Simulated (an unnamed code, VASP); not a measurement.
## Two plane-wave programs on ScNb2O3

File INCAR:

```
SYSTEM = ScNb2O3
ALGO = Normal ; EDIFF = 1E-6
EDIFFG = -0.01 ; ENCUT = 600
GGA = PE ; IBRION = 2
ISIF = 3 ; ISMEAR = 0
LASPH = .TRUE. ; LCHARG = .FALSE.
LREAL = .FALSE. ; LWAVE = .FALSE.
NELM = 100 ; NSW = 100
PREC = Accurate ; SIGMA = 0.1
```

The input KPOINTS:

```
k-points
0
G
  12 12 10
  0 0 0
```

File POSCAR:

```
ScNb2O3
1.0
    5.5154973812      0.0000000000      0.0000000000
   -2.7577486906      4.7765608467      0.0000000000
    0.0000000000      0.0000000000      3.8487747605
Sc Nb O
1 2 3
Direct
    0.0000000000      0.0000000000      0.5000000000
    0.3333333333      0.6666666667      0.5000000000
    0.6666666667      0.3333333333      0.5000000000
    0.3333333333      0.6666666667      0.0000000000
    0.6666666667      0.3333333333      0.0000000000
    0.0000000000      0.0000000000      0.0000000000
```

Input for the unnamed code:

```yaml
crystal:
  lattice:
    - [5.5154973812, 0.0, 0.0]
    - [-2.7577486906, 4.7765608467, 0.0]
    - [0.0, 0.0, 3.8487747605]
  atoms:
    - { symbol: Sc, position: [0.0, 0.0, 0.5] }
    - { symbol: Nb, position: [0.3333333333, 0.6666666667, 0.5] }
    - { symbol: Nb, position: [0.6666666667, 0.3333333333, 0.5] }
    - { symbol: O, position: [0.3333333333, 0.6666666667, 0.0] }
    - { symbol: O, position: [0.6666666667, 0.3333333333, 0.0] }
    - { symbol: O, position: [0.0, 0.0, 0.0] }
basis:
  ecutwfc: 420
kpoints:
  mp_grid: { grid: [12, 12, 10] }
hamiltonian:
  xc: pbe
scf:
  occupations: { method: gaussian, width: 0.1 }
output:
  forces: true
  stress: true
  eigenvalues: true
relax:
  adjacent_minimum: "off"
  f_tol: 0.01
  max_steps: 80
  cell: { stress_tol: 0.05 }
```

Alike in both runs: task relaxation of cell and atoms; functional PBE; k mesh 12 × 12 × 10; occupations gaussian, width 0.1 eV; no spin polarisation.

|  | VASP | unnamed code |
| --- | --- | --- |
| version | VASP 6.6.1 | unnamed code |
| potentials or method | VASP PAW PBE potentials, release 64 (Sc_sv, Nb_sv, O) | scalar-relativistic, plane waves, PAW |
| plane-wave cutoff (eV) | 600 | 420 |
| valence electrons in the cell | 55 | 55 |

VASP gave:

| Quantity | Value |
| --- | --- |
| gap on the k mesh at the Fermi level, each at its own relaxed structure (eV) | none |
| relaxed volume (Å³/atom) | 16.98 |
| relaxed length of the cell vector where the two differ most in proportion (Å) | 5.530 |

Question: Estimate the unnamed code's values.

Answer: gap on the k mesh at the Fermi level, each at its own relaxed structure (eV): none; relaxed volume (Å³/atom): 17.02; relaxed length of the cell vector where the two differ most in proportion (Å): 5.537.

A gap of «none» marks a metal or a gap that the smearing closes.

Cost of the runs:

|  | unnamed code | VASP |
| --- | --- | --- |
| wall time | 58 s | not given |
| run on | 1 thread | 1 core |
| processor | AMD EPYC 9R45 (Zen 5) | Intel Xeon Platinum 8375C (Ice Lake) |
| launch command | `dft run input.yaml --threads 1 --pin off --max-ram 2560MiB --backend cpu --events-out ev --progress --plain --runs-dir out` | `mpirun -np 1 vasp_std > vasp.out` |

Each run was timed once on a host shared with other jobs, which can slow it. The unnamed code's time covers its whole relaxation, of 6 steps. The unnamed code was a development build.
